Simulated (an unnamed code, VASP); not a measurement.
One calculation of MoS2, two programs

```
S Mo
1.0
     3.15070    0.00000    0.00000
    -1.57535    2.72858    0.00000
     0.00000    0.00000   24.32000
S Mo
2 1
Direct
  0.66667 0.33333 0.31052
  0.66667 0.33333 0.43737
  0.33333 0.66667 0.37395
```

Alike in both runs: task single point; functional LDA; k mesh 12 × 12 × 1; occupations gaussian, width 0.04 eV; no spin polarisation.

|  | VASP | unnamed code |
| --- | --- | --- |
| version | VASP 6.6.1 | unnamed code |
| potentials or method | VASP PAW LDA potentials, release 64 (S, Mo_sv), cutoff 400 eV | scalar-relativistic, plane waves, PAW |
| valence electrons in the cell | 26 | 26 |

The unnamed code gave:

* gap on the k mesh at the Fermi level (eV): 1.71
* least direct gap on the mesh (eV): 1.74
* rms of the force components (eV/Å): 0.004

Question: Estimate VASP's values.

Answer: gap on the k mesh at the Fermi level (eV): 1.72; least direct gap on the mesh (eV): 1.75; rms of the force components (eV/Å): 0.004.

LDA's correlation is that of Perdew and Zunger in VASP and of Perdew and Wang (1992) in the unnamed code.

Time and hardware:

|  | VASP | unnamed code |
| --- | --- | --- |
| wall time | not given | 6.8 s |
| run on | 1 core | 2 threads |
| processor | AMD EPYC 7R43 (Zen 3) | Intel Xeon Platinum 8259CL (Skylake/Cascade Lake) |
| launch command | `mpirun -np 1 vasp_std > vasp.out` | `dft run input.yaml --threads 2 --pin off --max-ram 5120MiB --backend cpu --events-out ev --progress --plain --runs-dir out` |

Each run was timed once on a host shared with other jobs, which can slow it. A time includes anything else that the run computed. The unnamed code was a development build.
